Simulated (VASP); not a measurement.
**ZnCl2: single point with PBE+D3(BJ)**

ZnCl2, a slab with vacuum:

```xyz
3
Lattice="3.5828 0.0000 0.0000 -1.7914 3.1028 0.0000 0.0000 0.0000 32.0000" Properties=species:S:1:pos:R:3 pbc="T T T"
Zn    0.0000    0.0000   16.0000
Cl    0.0000    2.0685   17.5132
Cl    0.0000    2.0685   14.4868
```

This cell differs from its parent crystal: biaxial strain +0.040, then relaxed in part.

* Program: VASP 6.6.1
* Task: single point
* Functional: PBE
* Dispersion: D3(BJ)
* Potentials or basis: VASP PAW PBE potentials, release 64 (Zn, Cl)
* Cutoff: 400 eV
* k mesh: 9 × 9 × 1
* Occupations: gaussian, width 0.02 eV
* Spin: no spin polarisation

| Item | Value |
| --- | --- |
| Largest force | 0.011 eV/Å |
| Band gap on the k mesh | 3.16 eV (least direct gap 3.28 eV) |
| Dispersion energy per atom | -0.168 eV |

Forces in eV/Å, atoms in the order of the input:
```
Zn   0.000  0.000  0.000
Cl   0.000  0.000  0.011
Cl   0.000  0.000 -0.011
```

Levels at points of the mesh, in eV from the valence-band top:
| k point | band 9 | band 10 | band 11 | band 12 | band 13 | band 14 | band 15 | band 16 | band 17 | band 18 |
| --- | --- | --- | --- | --- | --- | --- | --- | --- | --- | --- |
| (0.00, 0.00, 0.00) | -0.76 | -0.51 | -0.51 | -0.12 | -0.12 | 3.16 | 6.69 | 7.43 | 7.74 | 7.79 |

Run time: 94 s on 1 thread of Intel Xeon 8481C, on a shared host, peak memory 0.35 GiB.

Caveat: the cell differs from its parent crystal (biaxial strain +0.040, then relaxed in part).
